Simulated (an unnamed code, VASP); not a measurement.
# Two plane-wave programs on Ti2O

INCAR

```
SYSTEM = Ti2O
PREC = Accurate
ENCUT = 520
EDIFF = 1E-6
ISMEAR = 0
SIGMA = 0.1
LREAL = .FALSE.
LASPH = .TRUE.
NELM = 150
ALGO = Normal
ISIF = 2
LWAVE = .FALSE.
LCHARG = .FALSE.
ISPIN = 2
MAGMOM = 1 1 1 1 0 0
LORBIT = 11
LMAXMIX = 4
GGA = PE
NBANDS = 43
```

The input KPOINTS:

```
regular mesh
0
G
  6 6 4
  0 0 0
```

POSCAR

```
Ti2O
1.0
    3.4120997800      0.0000000000      0.0000000000
   -1.7060498900      2.9549650900      0.0000000000
    0.0000000000      0.0000000000      7.4012270200
Ti O
4 2
Direct
    0.0000000000      0.0000000000      0.5000000000
    0.3333333300      0.6666666700      0.5000000000
    0.0000000000      0.0000000000      0.8187579300
    0.0000000000      0.0000000000      0.1812420700
    0.3333333300      0.6666666700      0.0000000000
    0.6666666700      0.3333333300      0.0000000000
```

Input for the unnamed code:

```yaml
crystal:
  lattice:
    - [3.41209978, 0.0, 0.0]
    - [-1.70604989, 2.95496509, 0.0]
    - [0.0, 0.0, 7.40122702]
  atoms:
    - { symbol: Ti, position: [0.0, 0.0, 0.5], spin: 1.0 }
    - { symbol: Ti, position: [0.33333333, 0.66666667, 0.5], spin: 1.0 }
    - { symbol: Ti, position: [0.0, 0.0, 0.81875793], spin: 1.0 }
    - { symbol: Ti, position: [0.0, 0.0, 0.18124207], spin: 1.0 }
    - { symbol: O, position: [0.33333333, 0.66666667, 0.0] }
    - { symbol: O, position: [0.66666667, 0.33333333, 0.0] }
basis:
  ecutwfc: 420
kpoints:
  mp_grid: { grid: [6, 6, 4] }
hamiltonian:
  xc: pbe
scf:
  occupations: { method: gaussian, width: 0.1 }
  lower_state_search: "off"
output:
  forces: true
  stress: true
  eigenvalues: true
  populations: true
magnetization:
  spin_polarized: true
```

Alike in both runs: task single point; functional PBE; k mesh 6 × 6 × 4; occupations gaussian, width 0.1 eV; collinear spin.

|  | VASP | unnamed code |
| --- | --- | --- |
| version | VASP 6.6.1 | unnamed code |
| potentials or method | VASP PAW PBE potentials, release 64 (Ti_sv, O), cutoff 520 eV | scalar-relativistic, plane waves, PAW |
| valence electrons in the cell | 60 | 60 |

|  | VASP | unnamed code | unnamed code less VASP |
| --- | --- | --- | --- |
| gap on the k mesh at the Fermi level (eV) | none | none | - |
| pressure (GPa) | 20.6 | 18.7 | -1.95 |
| traceless stress, the component that is largest in VASP (GPa) | -20.86 | -19.03 | +1.831 |
| rms of the force components (eV/Å) | 1.380 | 1.385 | +0.0059 |
| net moment per atom (μB) | 0.00 | 0.00 | -0.001 |

Atom by atom the forces differ by 0.006 eV/Å (rms over components). A gap of «none» marks a metal or a gap that the smearing closes. The unnamed code's warnings: seeded moment not kept.

Run times:

- unnamed code: 28 s of wall time on 1 thread of an AMD EPYC 7R43 (Zen 3), started by `dft run input.yaml --threads 1 --pin off --max-ram 2560MiB --backend cpu --events-out ev --progress --plain --runs-dir out`.

Each run was timed once on a shared host, so it is rough. A run may also have computed things that aren't shown. The unnamed code was a development build.
